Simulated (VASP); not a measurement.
Input of a VASP 6.6.1 run:

File INCAR:

```
SYSTEM = Ti18O
  PREC = Accurate
  ENCUT = 640
  EDIFF = 1E-6
  ISMEAR = 0
  SIGMA = 0.1
  LREAL = .False.
  LASPH = .True.
  NELM = 120
  ALGO = Normal
  ISIF = 2
  LWAVE = .False.
  LCHARG = .True.
  GGA = PS
  LVHAR = .True.
  NBANDS = 126
  GGA_COMPAT = .False.
  KPAR = 8
```

KPOINTS

```
Automatic mesh
0
Gamma
  4 4 4
  0.5 0.5 0.5
```

Contents of POSCAR:

```
Ti18O
1.0
    4.3506528001      2.5118505653     -4.5909904467
    0.0000000000     -5.0237011306     -4.5909904467
   -4.3506528001      2.5118505653     -4.5909904467
Ti O
18 1
Direct
    0.0071573801      0.3668614721      0.3680478193
    0.0393270592      0.0277260392      0.6795335128
    0.3680583324      0.3668545968      0.0071430693
    0.6953325368      0.3665560465      0.6953226532
    0.3564048637      0.0361208574      0.3564000368
    0.0125259735      0.7367382277      0.0125450511
    0.3707704035      0.7006498391      0.6887585454
    0.6795267582      0.0277212795      0.0393322568
    0.6887665783      0.7006468519      0.3707699319
    0.9767645378      0.2692716907      0.9767849945
    0.9665075367      0.9693680884      0.3149809428
    0.3116729805      0.3017620096      0.6311574495
    0.6311665646      0.3017628582      0.3116671552
    0.3149692226      0.9693668468      0.9665096076
    0.9819458742      0.6308403149      0.6392441996
    0.3143118466      0.6502332721      0.3143113869
    0.6497537320      0.9718493651      0.6497558006
    0.6392303641      0.6308492439      0.9819405432
    1.0920283704      0.4599924641      1.0920090630
```

Potentials or basis: VASP PAW PBE potentials, release 64 (Ti_sv, O).

The run is started by

```bash
$ cat potpaw_PBE.64/Ti_sv/POTCAR potpaw_PBE.64/O/POTCAR > POTCAR
$ mpirun -np 8 vasp_std > vasp.out
```

Predict the largest force.

0.639 eV/Å.

What does it give for the pressure?

3.8 GPa.

Estimate the band gap on the k mesh.

zero (bands 111 and 112 overlap by 0.22 eV).

Forces in eV/Å, atoms in the order of the input:
```
Ti  -0.177  0.239 -0.083
Ti  -0.072 -0.027 -0.007
Ti   0.177  0.238 -0.083
Ti   0.000 -0.032  0.025
Ti   0.000  0.060  0.019
Ti   0.000  0.067  0.348
Ti  -0.047 -0.021  0.054
Ti   0.073 -0.027 -0.007
Ti   0.047 -0.021  0.054
Ti   0.000 -0.217 -0.180
Ti   0.102 -0.042  0.090
Ti  -0.052 -0.028 -0.004
Ti   0.052 -0.028 -0.004
Ti  -0.102 -0.042  0.090
Ti   0.040 -0.226  0.063
Ti   0.000 -0.040 -0.005
Ti   0.000 -0.082  0.016
Ti  -0.040 -0.226  0.063
O    0.000  0.454 -0.451
```

Caveat: the PAW data sets were made with another functional, which shifts forces and pressure a little.

Timing: the PBEsol single point behind this (19 atoms in its input) took 8.7 min of wall time on 8 MPI ranks of Intel Xeon Platinum 8259CL (Skylake/Cascade Lake). The host was shared with other jobs, which can slow a run.
